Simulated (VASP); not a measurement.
# Si (Pnna) in VASP: a series of runs

Runs on Si. Level: r2SCAN. Tasks: single point.

Program: VASP 6.6.1. These are calculated values, not measurements. Logs are shortened: lines on timing, memory, paths and dates and some standing lists are left out, and cuts for length are marked.

## 1. The cell of the first run

The structure is orthorhombic, space group Pnna (No. 52). Conventional cell: a = 6.637 Å, b = 6.342 Å, c = 3.832 Å, α = 90.00°, β = 90.00°, γ = 90.00°. Si (site symmetry 1) has 4 Si at 2.31 to 2.39 Å within 3.1 Å.

## 2. Single point, r2SCAN (atoms displaced along a vibrational mode)

Contents of POSCAR:

```
Si
1.0
   -3.8319083593      0.0000000000      0.0000000000
    0.0000000000      0.0000000000     -6.3418199252
    0.0000000000     -6.6370599682      0.0000000000
Si
8
Direct
    0.4934758356      0.9369091215      0.1666666667
    1.0065241644      0.9369091215      0.6666666667
   -0.0065241644      0.4369091215      0.3333333333
    0.5065241644      0.4369091215      0.8333333333
    0.5065241644      0.5630908785      0.1666666667
    0.9934758356      0.5630908785      0.6666666667
    0.0065241644      0.0630908785      0.3333333333
    0.4934758356      0.0630908785      0.8333333333
```

Contents of INCAR.step1:

```
ALGO     = Normal         # electronic algorithm
EDIFF    = 1E-4           # SCF threshold, eV
ENCUT    = 520            # plane-wave cutoff, eV
GGA      = PE             # functional
ISMEAR   = 0              # smearing method
LASPH    = True           # aspherical terms in the spheres
LCHARG   = False          # write CHGCAR
LREAL    = False          # projectors in reciprocal space
LWAVE    = True           # write WAVECAR
NBANDS   = 26             # bands
NELM     = 100            # most SCF steps
PREC     = Accurate       # precision mode
SIGMA    = 0.05           # smearing width, eV
```

Contents of INCAR.step2:

```
ALGO     = Normal         # electronic algorithm
EDIFF    = 1E-7           # SCF threshold, eV
ENCUT    = 520            # plane-wave cutoff, eV
ISIF     = 2              # what is computed and relaxed
ISMEAR   = 0              # smearing method
ISTART   = 1            
LASPH    = True           # aspherical terms in the spheres
LCHARG   = False          # write CHGCAR
LMIXTAU  = True         
LREAL    = False          # projectors in reciprocal space
LWAVE    = False          # write WAVECAR
METAGGA  = R2SCAN         # meta-GGA
NBANDS   = 26             # bands
NELM     = 100            # most SCF steps
PREC     = Accurate       # precision mode
SIGMA    = 0.05           # smearing width, eV
```

Contents of KPOINTS:

```
k-points
0
Gamma
  8 4 4
```

Potentials or basis: VASP PAW PBE potentials, release 64 (Si).

The run is started by

```bash
> cat potpaw_PBE.64/Si/POTCAR > POTCAR
> cp INCAR.step1 INCAR
> mpirun -np 1 vasp_std > vasp.out
> cp INCAR.step2 INCAR
> mpirun -np 1 vasp_std > vasp.out
```

OUTCAR:

```text
EDIFF = 1E-7
   ENCUT = 520
   ISIF = 2
   ISMEAR = 0
   ISTART = 1
   LASPH = True
   LREAL = False
   METAGGA = R2SCAN
   NELM = 100
   PREC = Accurate

 ion  position               nearest neighbor table
   1  0.493  0.937  0.167-   7 2.31   8 2.35   5 2.37   7 2.39
   2  0.007  0.937  0.667-   8 2.31   7 2.35   6 2.37   8 2.39
   3  0.993  0.437  0.333-   5 2.31   6 2.35   7 2.37   5 2.39
   4  0.507  0.437  0.833-   6 2.31   5 2.35   8 2.37   6 2.39
   5  0.507  0.563  0.167-   3 2.31   4 2.35   1 2.37   3 2.39
   6  0.993  0.563  0.667-   4 2.31   3 2.35   2 2.37   4 2.39
   7  0.007  0.063  0.333-   1 2.31   2 2.35   3 2.37   1 2.39
   8  0.493  0.063  0.833-   2 2.31   1 2.35   4 2.37   2 2.39

  LATTYP: Found a simple orthorhombic cell.
 ALAT       =     3.8319083593
 B/A-ratio  =     1.6550030247
 C/A-ratio  =     1.7320508076

  Lattice vectors:

 A1 = (  -3.8319083593,   0.0000000000,   0.0000000000)
 A2 = (   0.0000000000,   0.0000000000,  -6.3418199252)
 A3 = (   0.0000000000,  -6.6370599682,   0.0000000000)

Analysis of symmetry for initial positions (statically):
=====================================================================
 Subroutine PRICEL returns:
 Original cell was already a primitive cell.

 Routine SETGRP: Setting up the symmetry group for a
 simple orthorhombic supercell.

 Subroutine GETGRP returns: Found  8 space group operations
 (whereof  2 operations were pure point group operations)
 out of a pool of  8 trial point group operations.

The static configuration has the point symmetry C_2 .
 The point group associated with its full space group is D_2h.

Analysis of symmetry for dynamics (positions and initial velocities):
=====================================================================
 Subroutine PRICEL returns:
 Original cell was already a primitive cell.

 Routine SETGRP: Setting up the symmetry group for a
 simple orthorhombic supercell.

 Subroutine GETGRP returns: Found  8 space group operations
 (whereof  2 operations were pure point group operations)
 out of a pool of  8 trial point group operations.

The dynamic configuration has the point symmetry C_2 .
 The point group associated with its full space group is D_2h.

 Subroutine INISYM returns: Found  8 space group operations
 (whereof  2 operations are pure point group operations),
 and found     1 'primitive' translations

----------------------------------------------------------------------------------------

                                     Primitive cell

  volume of cell :     161.2890

  direct lattice vectors                    reciprocal lattice vectors
    -3.831908359  0.000000000  0.000000000    -0.260966575  0.000000000  0.000000000
     0.000000000  0.000000000 -6.341819925     0.000000000  0.000000000 -0.157683443
     0.000000000 -6.637059968  0.000000000     0.000000000 -0.150669122  0.000000000

  length of vectors
     3.831908359  6.341819925  6.637059968     0.260966575  0.157683443  0.150669122

  position of ions in fractional coordinates (direct lattice)
     0.493475836  0.936909122  0.166666667
     0.006524164  0.936909122  0.666666667
     0.993475836  0.436909122  0.333333333
     0.506524164  0.436909122  0.833333333
     0.506524164  0.563090878  0.166666667
     0.993475836  0.563090878  0.666666667
     0.006524164  0.063090878  0.333333333
     0.493475836  0.063090878  0.833333333

  ion indices of the primitive-cell ions
   primitive index   ion index
                 1           1
                 2           2
                 3           3
                 4           4
                 5           5
                 6           6
                 7           7
                 8           8

----------------------------------------------------------------------------------------

 KPOINTS: k-points

Automatic generation of k-mesh.
 Grid dimensions read from file:
 generate k-points for:    8    4    4

 Generating k-lattice:

  Cartesian coordinates                     Fractional coordinates (reciprocal lattice)
    -0.032620822  0.000000000  0.000000000     0.125000000  0.000000000  0.000000000
     0.000000000  0.000000000 -0.039420861     0.000000000  0.250000000  0.000000000
     0.000000000 -0.037667281  0.000000000     0.000000000  0.000000000  0.250000000

  Length of vectors
     0.032620822  0.039420861  0.037667281

  Shift w.r.t. Gamma in fractional coordinates (k-lattice)
     0.000000000  0.000000000  0.000000000

 Subroutine IBZKPT returns following result:
 ===========================================

 Found     45 irreducible k-points:

 Following reciprocal coordinates:
            Coordinates               Weight
  0.000000  0.000000  0.000000      1.000000
  0.125000  0.000000  0.000000      2.000000
  0.250000  0.000000  0.000000      2.000000
  0.375000  0.000000  0.000000      2.000000
  0.500000  0.000000  0.000000      1.000000
  0.000000  0.250000  0.000000      2.000000
[... 16 lines left out ...]
  0.250000  0.250000  0.250000      8.000000
  0.375000  0.250000  0.250000      8.000000
 [... further k-points ...]
   k-points           NKPTS =     45   k-points in BZ     NKDIM =     45   number of bands    NBANDS=     26
   number of dos      NEDOS =    301   number of ions     NIONS =      8
   total plane-waves  NPLWV =  67200
   dimension x,y,z NGX =    28 NGY =   48 NGZ =   50
   dimension x,y,z NGXF=    56 NGYF=   96 NGZF=  100
   ions per type =               8
   NGX,Y,Z   is equivalent  to a cutoff of  12.15, 12.58, 12.52 a.u.
   NGXF,Y,Z  is equivalent  to a cutoff of  24.30, 25.17, 25.05 a.u.
 SYSTEM =  unknown system
   PREC   = accura    normal or accurate (medium, high low for compatibility)
   ISTART =      1    job   : 0-new  1-cont  2-samecut
   ICHARG =      0    charge: 1-file 2-atom 10-const
   ISPIN  =      1    spin polarized calculation?
   LNONCOLLINEAR =      F non collinear calculations
   LSORBIT =      F    spin-orbit coupling
   LASPH  =      T    aspherical Exc in radial PAW
   ENCUT  =  520.0 eV  38.22 Ry    6.18 a.u.   7.12 11.79 12.34*2*pi/ulx,y,z
   NELM   =    100;   NELMIN=  2; NELMDL=  0     # of ELM steps
   EDIFF  = 0.1E-06   stopping-criterion for ELM
   LREAL  =      F    real-space projection
   EDIFFG = 0.1E-05   stopping-criterion for IOM
   NSW    =      0    number of steps for IOM
   IBRION =     -1    ionic relax: 0-MD 1-quasi-New 2-CG
   NFREE  =      0    steps in history (QN), initial steepest desc. (CG)
   ISIF   =      2    stress and relaxation
   ISYM   =      2    0-nonsym 1-usesym 2-fastsym
   POTIM  = 0.5000    time-step for ionic-motion
   TEBEG  =    0.0;   TEEND  =   0.0 temperature during run
   PSTRESS=    0.0 pullay stress
   NELECT =      32.0000    total number of electrons
   NUPDOWN=      -1.0000    fix difference up-down
   EMIN   =  10.00;   EMAX   =-10.00  energy-range for DOS
   EFERMI =   0.00;   METHOD = LEGACY
   ISMEAR =     0;   SIGMA  =   0.05  broadening in eV -4-tet -1-fermi 0-gaus
   EFERMI_NEDOS =   21; number of points for ismear=-14 and -15
   IALGO  =     38    algorithm
   IMIX   =      4    mixing-type and parameters
     AMIX     =   0.40;   BMIX     =  1.00
     AMIX_MAG =   1.60;   BMIX_MAG =  1.00
  volume/ion in A,a.u.               =      20.16       136.05
  Fermi-wavevector in a.u.,A,eV,Ry     =   0.954824  1.804355 12.404275  0.911688
  Thomas-Fermi vector in A             =   2.083606
   LORBIT       =      0    0 simple, 1 ext, 2 COOP (PROOUT), +10 PAW based schemes
   METAGGA = R2SCAN    functional components
   LHFCALC =     F    Hartree Fock is set to
   AEXX    =    0.0000 exact exchange contribution
   IVDW    =     0    specifies the selected vdW correction
   LEPSILON=     F    determine dielectric tensor
   LRPA    =     F    only Hartree local field effects (RPA)
 non-spin polarized calculation
 Gauss-broadening in eV      SIGMA  =   0.05
  energy-cutoff  :      520.00
  volume of cell :      161.29
 maximum number of plane-waves:      4400
   NGX = 15   NGY = 23   NGZ = 25

 number of electron      32.0000000 magnetization

 Free energy of the ion-electron system (eV)
  ---------------------------------------------------
  ext. energy  EPLUGINS =         0.00000000
  ---------------------------------------------------
  free energy    TOTEN  =       -70.03451200 eV

  energy without entropy =      -70.03451200  energy(sigma->0) =      -70.03451200

 E-fermi :   6.2026     XC(G=0):  -9.8236

 val. band max:        5.9432152846   @ k =   0.0000   0.0000   0.0000
 cond. band min:       6.5475266734   @ k =   0.0000   0.0000   0.0000
 fundamental gap:      0.6043113887
 Fermi energy:         6.2025792389

 k-point     1 :       0.0000    0.0000    0.0000
  band No.  band energies     occupation
      1      -6.8268      2.00000
      2      -4.5310      2.00000
      3      -4.4397      2.00000
      4      -2.8659      2.00000
      5      -2.0307      2.00000
      6      -1.5850      2.00000
[... 18 lines left out ...]
     25      10.0246      0.00000
     26      10.3888      0.00000

 k-point     2 :       0.1250    0.0000    0.0000
  band No.  band energies     occupation
      1      -6.6835      2.00000
      2      -4.3842      2.00000
      3      -4.2938      2.00000
      4      -2.8913      2.00000
      5      -1.8769      2.00000
      6      -1.5096      2.00000
[... 18 lines left out ...]
     25      10.3901      0.00000
     26      10.4573      0.00000

 k-point     3 :       0.2500    0.0000    0.0000
  band No.  band energies     occupation
      1      -6.2600      2.00000
      2      -3.9500      2.00000
      3      -3.8653      2.00000
      4      -3.1068      2.00000
      5      -1.4579      2.00000
      6      -1.3333      2.00000
[... 18 lines left out ...]
     25      10.8254      0.00000
     26      11.3255      0.00000

 k-point     4 :       0.3750    0.0000    0.0000
  band No.  band energies     occupation
      1      -5.5799      2.00000
      2      -3.7933      2.00000
      3      -3.2540      2.00000
      4      -3.1294      2.00000
      5      -1.5980      2.00000
      6      -1.2139      2.00000
[... 18 lines left out ...]
     25      11.4538      0.00000
     26      11.4895      0.00000
[... 496 lines left out ...]
      1      -6.2837      2.00000
      2      -4.8771      2.00000
      3      -4.7534      2.00000
      4      -3.4042      2.00000
      5      -1.5119      2.00000
      6      -0.4257      2.00000
[... 18 lines left out ...]
     25      10.0653      0.00000
     26      10.5827      0.00000

 k-point    23 :       0.2500    0.2500    0.2500
  band No.  band energies     occupation
      1      -5.8674      2.00000
      2      -4.5055      2.00000
      3      -4.3414      2.00000
      4      -3.1108      2.00000
      5      -1.7098      2.00000
      6      -0.5068      2.00000
[... 18 lines left out ...]
     25      10.7034      0.00000
     26      11.2452      0.00000

 k-point    24 :       0.3750    0.2500    0.2500
  band No.  band energies     occupation
      1      -5.2103      2.00000
      2      -4.0957      2.00000
      3      -3.7080      2.00000
      4      -3.0082      2.00000
      5      -1.9372      2.00000
      6      -1.1829      2.00000
[... 18 lines left out ...]
     25      10.4571      0.00000
     26      10.8417      0.00000

 [... further k-points ...]
[... 5 lines left out ...]
  --------------------------------------------------------------------------------------
  -------------------------------------------------------------------------------------
  Total       -0.0018669     -0.1110265     -0.2485955      0.0000000     -0.0000000      0.0000000
  in kB       -0.0185454     -1.1028907     -2.4694432      0.0000000     -0.0000000      0.0000000
  external PRESSURE =      -1.1969597 kB  Pullay stress =       0.0000000 kB

 VOLUME and BASIS-vectors are now :
 -----------------------------------------------------------------------------
  energy-cutoff  :      520.00
  volume of cell :      161.29
      direct lattice vectors                 reciprocal lattice vectors
    -3.831908359  0.000000000  0.000000000    -0.260966575  0.000000000  0.000000000
     0.000000000  0.000000000 -6.341819925     0.000000000  0.000000000 -0.157683443
     0.000000000 -6.637059968  0.000000000     0.000000000 -0.150669122  0.000000000

 POSITION                                       TOTAL-FORCE (eV/Angst)
 -----------------------------------------------------------------------------------
     -1.89095     -1.10618     -5.94171        -0.613924      0.032095      0.019966
     -0.02500     -4.42471     -5.94171         0.613924      0.032095      0.019966
     -3.80691     -2.21235     -2.77080        -0.613924     -0.032095      0.019966
     -1.94095     -5.53088     -2.77080         0.613924     -0.032095      0.019966
     -1.94095     -1.10618     -3.57102         0.613924      0.032095     -0.019966
     -3.80691     -4.42471     -3.57102        -0.613924      0.032095     -0.019966
     -0.02500     -2.21235     -0.40011         0.613924     -0.032095     -0.019966
     -1.89095     -5.53088     -0.40011        -0.613924     -0.032095     -0.019966
 -----------------------------------------------------------------------------------
    total drift:                                0.000000      0.000000      0.000000

  FREE ENERGIE OF THE ION-ELECTRON SYSTEM (eV)
  ---------------------------------------------------
  free  energy   TOTEN  =       -70.0345119983 eV

  energy  without entropy=      -70.0345119983  energy(sigma->0) =      -70.03451200
```

Run time: 14 min. Hardware: 1 thread of AMD EPYC 7R43 (Zen 3), shared host; peak memory 0.3 GiB.

What came out:

| Quantity | Value |
| --- | --- |
| Free energy | -70.0345 eV |
| Pressure | -0.1 GPa |
| Largest force | 0.615 eV/Å |
| Band gap on the k mesh | 0.60 eV |

Forces on the atoms (eV/Å):
```
Si  -0.614  0.032  0.020
Si   0.614  0.032  0.020
Si  -0.614 -0.032  0.020
Si   0.614 -0.032  0.020
Si   0.614  0.032 -0.020
Si  -0.614  0.032 -0.020
Si   0.614 -0.032 -0.020
Si  -0.614 -0.032 -0.020
```

Stress tensor (GPa, compression positive):
```
 0.00  0.00  0.00
 0.00 -0.11  0.00
 0.00  0.00 -0.25
```

Caveat: the cell differs from its parent crystal (atoms displaced along a vibrational mode); the PAW data sets were made with another functional, which shifts forces and pressure a little. A k mesh can miss the band edges.

(Continued in part 2 of 2.)
